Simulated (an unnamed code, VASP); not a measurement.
Co in VASP and in the unnamed code

```xyz
4
Lattice="2.4706 0.0000 0.0000 -1.2353 2.1396 0.0000 0.0000 0.0000 8.0882" Properties=species:S:1:pos:R:3 pbc="T T T"
Co    1.2353    0.7132    6.0662
Co    0.0000    0.0000    4.0441
Co    0.0000    1.4264    2.0221
Co    0.0000    0.0000    0.0000
```

Alike in both runs: task relaxation of cell and atoms; functional revPBE; dispersion D3(BJ); k mesh 12 × 12 × 4; occupations fermi-dirac, width 0.05 eV; collinear spin.

```csv
,VASP,unnamed code
version,VASP 6.6.1,unnamed code
potentials or method,"VASP PAW PBE potentials, release 64 (Co)",unnamed-code PAW
plane-wave cutoff (eV),600,420
valence electrons in the cell,36,68
```

|  | VASP | unnamed code | unnamed code less VASP |
| --- | --- | --- | --- |
| net moment per atom (μB) | 1.63 | 1.65 | +0.015 |
| size of the moment on the site where the two differ most (μB) | 1.66 | 1.73 | +0.075 |
| relaxed volume (Å³/atom) | 10.47 | 10.51 | +0.045 |
| relaxed length of the cell vector where the two differ most in proportion (Å) | 7.968 | 7.979 | +0.0114 |

VASP's potentials were made for PBE, not for revPBE. Site moments also hang on the region over which each program counts them. VASP's potentials hold 36 valence electrons a cell and the unnamed code's 68, so a difference there can come from the potentials and not from the codes.

Noted on the unnamed code's run: the plane-wave basis is chosen anew once the cell has moved, so the energies of steps on either side of that aren't comparable.

Cost of the runs:

- unnamed code: 32 s of wall time on 2 threads of an Intel Xeon Platinum 8175M (Skylake/Cascade Lake), started by `dft run input.yaml --threads 2 --pin off --max-ram 5632MiB --backend cpu --events-out ev --progress --plain --runs-dir out`.

Each run was timed once on a host shared with other jobs, which can slow it. The unnamed code's time covers its whole relaxation, of 5 steps. The unnamed code was a development build. These times show the scale of the cost.
